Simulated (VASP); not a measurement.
The system is SiO2.

```
Si O
1.0
    -2.83790    2.83790    5.66021
     2.83790   -2.83790    5.66021
     2.83790    2.83790   -5.66021
Si O
4 8
Direct
  0.87500 0.26362 0.88862
  0.01362 0.62500 0.88862
  0.73638 0.12500 0.11138
  0.37500 0.98638 0.11138
  0.63373 0.13373 0.50000
  0.46788 0.96788 0.93575
  0.03212 0.53212 0.06425
  0.11627 0.11627 0.00000
  0.88373 0.88373 0.00000
  0.86627 0.36627 0.50000
  0.28212 0.71788 0.00000
  0.71788 0.28212 0.00000
```

| Quantity | Value |
| --- | --- |
| Program | VASP 6.6.1 |
| Task | relaxation of cell and atoms |
| Functional | PBEsol |
| Dispersion | D3(BJ) |
| Potentials or basis | VASP PAW PBE potentials, release 64 (Si, O) |
| Cutoff | 600 eV |
| k mesh | 7 × 7 × 7 |
| Occupations | fermi-dirac, width 0.05 eV |
| Spin | no spin polarisation |

At the start: pressure -3.1 GPa; volume 15.20 Å³/atom.

How do energy, volume and symmetry change on relaxing?

Over 13 steps the energy falls by 4.3 meV/atom and the volume is 14.61 Å³/atom (-3.9 %); space group I4_122 (No. 98, to 0.1 Å) before and after.

The path:
| step | energy change (eV) | largest force (eV/Å) | pressure (GPa) | volume (Å³) |
| --- | --- | --- | --- | --- |
| 1 | 0.0000 | 0.1512 | -3.06 | 182.34 |
| 2 | 0.0345 | 0.6646 | 4.40 | 174.78 |
| 3 | -0.0322 | 0.1692 | -0.15 | 179.19 |
| 4 | -0.0352 | 0.2109 | 0.00 | 178.58 |
| 5 | -0.0352 | 0.1915 | -0.01 | 178.63 |
| 6 | -0.0378 | 0.1770 | -0.01 | 178.36 |
| 7 | -0.0438 | 0.1339 | 0.01 | 177.57 |
| 8 | -0.0478 | 0.0492 | 0.03 | 175.98 |
| 9 | -0.0501 | 0.0466 | -0.04 | 175.68 |
| 10 | -0.0508 | 0.0463 | -0.11 | 175.38 |
| 11 | -0.0508 | 0.0439 | 0.21 | 175.14 |
| 12 | -0.0510 | 0.0160 | 0.06 | 175.26 |
| 13 | -0.0511 | 0.0079 | 0.06 | 175.29 |

Final structure:
```
Si O
1.0
    -2.79298    2.79298    5.61786
     2.79298   -2.79298    5.61786
     2.79298    2.79298   -5.61786
Si O
4 8
Direct
  0.87500 0.26804 0.89304
  0.01804 0.62500 0.89304
  0.73196 0.12500 0.10696
  0.37500 0.98196 0.10696
  0.63571 0.13571 0.50000
  0.46190 0.96190 0.92381
  0.03810 0.53810 0.07619
  0.11429 0.11429 0.00000
  0.88571 0.88571 0.00000
  0.86429 0.36429 0.50000
  0.28810 0.71190 0.00000
  0.71190 0.28810 0.00000
```

Caveat: the PAW data sets were made with another functional, which shifts forces and pressure a little.

Time and hardware: the PBEsol+D3(BJ) cell relaxation behind this (12 atoms in its input) took 76 min on one MPI rank of virtual AMD Turin. Launch command: `mpirun -np 1 vasp_std > vasp.out`. The host was shared with other jobs, which can slow a run.
